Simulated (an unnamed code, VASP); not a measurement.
Ta2Si2O: VASP beside the unnamed code

```xyz
5
Lattice="2.2819 1.3175 4.9300 -2.2819 1.3175 4.9300 0.0000 -2.6349 4.9300" Properties=species:S:1:pos:R:3 pbc="T T T"
Ta    0.0000    0.0000   10.2866
Ta    0.0000    0.0000    4.5036
Si    0.0000    0.0000    2.5194
Si    0.0000    0.0000   12.2707
O     0.0000    0.0000    0.0000
```

Alike in both runs: task single point; functional PBE; k mesh 6 × 6 × 6; occupations gaussian, width 0.1 eV; no spin polarisation.

|  | VASP | unnamed code |
| --- | --- | --- |
| version | VASP 6.6.1 | unnamed code |
| potentials or method | VASP PAW PBE potentials, release 64 (Ta_pv, Si, O) | scalar-relativistic, plane waves, PAW |
| plane-wave cutoff (eV) | 520 | 420 |
| valence electrons in the cell | 36 | 40 |

The unnamed code gave:

* gap on the k mesh at the Fermi level (eV): none
* pressure (GPa): 18.5
* traceless stress, the component that is largest in VASP (GPa): 57.49
* rms of the force components (eV/Å): 6.350

Problem. Estimate VASP's values.

Solution. gap on the k mesh at the Fermi level (eV): none; pressure (GPa): 18.7; traceless stress, the component that is largest in VASP (GPa): 57.70; rms of the force components (eV/Å): 6.375.

Atom by atom the forces differ by 0.025 eV/Å (rms over components). A gap of «none» marks a metal or a gap that the smearing closes. The functional is the same, so the differences come from potentials, cutoffs and numerics. VASP's potentials hold 36 valence electrons a cell and the unnamed code's 40, so a difference there can come from the potentials and not from the codes.

Neither program's run includes spin-orbit coupling.

Cost of the runs:

|  | VASP | unnamed code |
| --- | --- | --- |
| wall time | not given | 2.2 s |
| run on | 1 core | 1 thread |
| processor | Intel Xeon 6975P-C (Granite Rapids) | Intel Xeon 6975P-C (Granite Rapids) |
| launch command | `mpirun -np 1 vasp_std > vasp.out` | `dft run input.yaml --threads 1 --pin off --max-ram 2560MiB --backend cpu --events-out ev --progress --plain --runs-dir out` |

Each time is that of a single run on a host shared with other jobs, which can slow it. A run may also have computed things that aren't shown. The unnamed code was a development build.
